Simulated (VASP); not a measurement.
Crystal: GaBAs2.

```xyz
4
Lattice="3.6616 0.0000 0.0000 0.0000 3.6616 0.0000 0.0000 0.0000 5.3548" Properties=species:S:1:pos:R:3 pbc="T T T"
B     0.0000    0.0000    0.0000
As    0.0000    1.8308    1.1458
As    1.8308    0.0000    4.2090
Ga    1.8308    1.8308    2.6774
```

Base run:

| Item | Value |
| --- | --- |
| Program | VASP 6.6.1 |
| Functional | PBE |
| Potentials or basis | VASP PAW PBE potentials, release 64 (B, As, Ga_d) |
| Cutoff | 500 eV |
| k mesh | 6 × 6 × 4 |
| Occupations | gaussian, width 0.01 eV |
| Spin | no spin polarisation |

Its results: band gap on the k mesh 0.50 eV (least direct gap 0.69 eV); pressure 2.8 GPa; largest force 0.212 eV/Å.

Task: The run is repeated on the same cell with these changes: functional from PBE to HSE06; cutoff from 500 eV to 420 eV; k mesh from 6 × 6 × 4 to 4 × 4 × 2. What comes out?

Result: Band gap on the k mesh 1.21 eV (least direct gap 1.39 eV); pressure -0.2 GPa; largest force 0.185 eV/Å.

Several settings changed at once.

Caveats: some runs use coarse meshes; semilocal functionals underestimate gaps, and a narrow one can read as zero (at least some runs); the PAW data sets were made with another functional, which shifts forces and pressure a little (at least some runs).

A k mesh can miss the band edges.

Wall time of the runs with 4 atoms in the input: PBE single point, 31 s; HSE06 single point, 10 min. They ran on one MPI rank of Intel Xeon 8481C. Launch command: `mpirun -np 1 vasp_std > vasp.out`. The times give a sense of scale, and aren't a controlled comparison. The hosts were shared, so the times are rough.
